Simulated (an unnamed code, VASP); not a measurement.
One calculation of TaH, two programs

```
Ta H
1.0
     0.00000    2.32684    2.32684
     2.32684    0.00000    2.32684
     2.32684    2.32684    0.00000
Ta H
1 1
Direct
  0.00000 0.00000 0.00000
  0.50000 0.50000 0.50000
```

Change from the starting cell: species swapped into the NaI type (Fm-3m, No. 225).

Alike in both runs: task relaxation of cell and atoms; functional PBE; k mesh 7 × 7 × 7; occupations gaussian, width 0.2 eV; no spin polarisation.

|  | VASP | unnamed code |
| --- | --- | --- |
| version | VASP 6.6.1 | unnamed code |
| potentials or method | VASP PAW PBE potentials, release 64 (Ta_pv, H), cutoff 500 eV | scalar-relativistic, plane waves, PAW |
| valence electrons in the cell | 12 | 14 |

```tsv
	VASP	unnamed code	unnamed code less VASP
gap on the k mesh at the Fermi level, each at its own relaxed structure (eV)	none	none	-
relaxed volume (Å³/atom)	10.10	10.05	-0.046
relaxed cell length with the largest relative difference (Å)	3.057	3.052	-0.0046
```

A gap of «none» marks a metal or a gap that the smearing closes. VASP's potentials hold 12 valence electrons a cell and the unnamed code's 14, so a difference there can come from the potentials and not from the codes.

Spin-orbit coupling is off throughout. Noted on VASP's run: the volume moved by over 15 %.

Run times:

- unnamed code: 3.5 s of wall time on 1 thread of an AMD EPYC 7R43 (Zen 3), started by `dft run input.yaml --threads 1 --pin off --max-ram 2560MiB --backend cpu --events-out ev --progress --plain --runs-dir out`.

Each time is that of a single run on a host shared with other jobs, which can slow it. The unnamed code's time covers its whole relaxation, of 6 steps. The unnamed code was a development build. These times show the scale of the cost.
